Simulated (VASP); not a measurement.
A run of VASP 6.6.1 is set up as follows.

The input INCAR:

```
SYSTEM = B18N17
PREC = Accurate
ENCUT = 520
EDIFF = 1E-6
ISMEAR = -1
SIGMA = 0.01
LREAL = Auto
LASPH = .TRUE.
NELM = 120
ALGO = Normal
ISIF = 2
LWAVE = .FALSE.
LCHARG = .FALSE.
GGA = PE
NBANDS = 92
NELECT = 136.0
GGA_COMPAT = .FALSE.
```

File KPOINTS:

```
Automatic mesh
0
G
  1 1 1
  0 0 0
```

File POSCAR:

```
B18N17
1.0
    7.4650312800      0.0000000000      0.0000000000
   -3.7325156400      6.4649067300      0.0000000000
    0.0000000000      0.0000000000      6.4954828800
B N
18 17
Direct
    0.1704433153      0.0949045401      0.2530889590
    0.1682074805      0.2491681732      0.7527626645
    0.1706277215      0.4269193842      0.2532048857
    0.1624150404      0.5810023496      0.7528384095
    0.1686789136      0.7599470812      0.2530677134
    0.1623605624      0.9113568449      0.7525589845
    0.5036416965      0.0928684705      0.2530607855
    0.4945745603      0.2486241592      0.7527297185
    0.5029109919      0.4268524072      0.2531011213
    0.4945113341      0.5759294226      0.7527258697
    0.5037114724      0.7617409200      0.2533369775
    0.4989460309      0.9145225518      0.7526253383
    0.8355149767      0.0934652309      0.2534476698
    0.8293772813      0.2445772331      0.7528319434
    0.8372802376      0.4285769487      0.2531413030
    0.8317176623      0.5808383874      0.7526903065
    0.8371878569      0.7600374151      0.2532978734
    0.8293660661      0.9147363213      0.7527038544
    0.0570043352      0.3589935782      0.7530547136
    0.2811629755     -0.0173860204      0.2529193026
    0.0524575667      0.6911816654      0.7526813772
    0.2815328716      0.3163259867      0.2529193026
    0.0570516637      1.0281608502      0.7526519722
    0.2812054496      0.6498010220      0.2531228286
    0.6147556114      0.3160693704      0.2529457825
    0.6140463159     -0.0174799119      0.2533771592
    0.3839694562      0.6863805133      0.7527294106
    0.3839102515      1.0277170696      0.7525188027
    0.6147275516      0.6495229050      0.2533297417
    0.7149806334      0.3590888619      0.7527515799
    0.9480415537     -0.0169041882      0.2534071801
    0.7150167069      0.6859087355      0.7526995437
    0.9481818726      0.3162532865      0.2533432895
    0.7192886613      1.0246020982      0.7526427350
    0.9471206741      0.6492370540      0.2531209812
```

Potentials or basis: VASP PAW PBE potentials, release 64 (B, N).

The run is started by

```sh
$ cat potpaw_PBE.64/B/POTCAR potpaw_PBE.64/N/POTCAR > POTCAR
$ mpirun -np 1 vasp_gam > vasp.out
```

**Question.** Predict the largest force.

**Answer.** 0.044 eV/Å.

Forces in eV/Å, atoms in the order of the input:
```
B    0.037 -0.017 -0.006
B    0.000  0.005  0.008
B   -0.012 -0.028 -0.007
B   -0.001  0.018  0.001
B   -0.027  0.017 -0.004
B   -0.001  0.017  0.005
B    0.012 -0.006 -0.002
B   -0.025  0.017 -0.003
B   -0.020  0.018 -0.009
B   -0.002 -0.015  0.002
B    0.022  0.011 -0.007
B   -0.001  0.001  0.001
B    0.014 -0.009 -0.004
B   -0.016 -0.007  0.000
B    0.023 -0.023 -0.001
B   -0.001  0.007  0.006
B    0.017 -0.040 -0.002
B   -0.021  0.009  0.000
N    0.011  0.014 -0.008
N   -0.002 -0.006  0.004
N   -0.008  0.003  0.000
N   -0.004 -0.001  0.008
N    0.021 -0.015 -0.001
N    0.023 -0.018  0.004
N   -0.014  0.009  0.005
N   -0.025  0.004 -0.002
N   -0.005 -0.015  0.000
N    0.008 -0.005  0.005
N   -0.014  0.006  0.000
N    0.011  0.012  0.004
N   -0.012  0.007 -0.002
N    0.013  0.000  0.000
N   -0.013  0.011 -0.001
N    0.010  0.009  0.007
N    0.001  0.012 -0.001
```

Caveat: the k points lie up to 0.97 Å⁻¹ apart, too coarse for converged energies, forces and pressures; the cell carries a net charge on a neutralising background, which shifts energy and pressure.

Run time: the PBE single point behind this (35 atoms in its input) took 3.2 min on one MPI rank of Intel Xeon 8481C. The host was shared with other jobs.
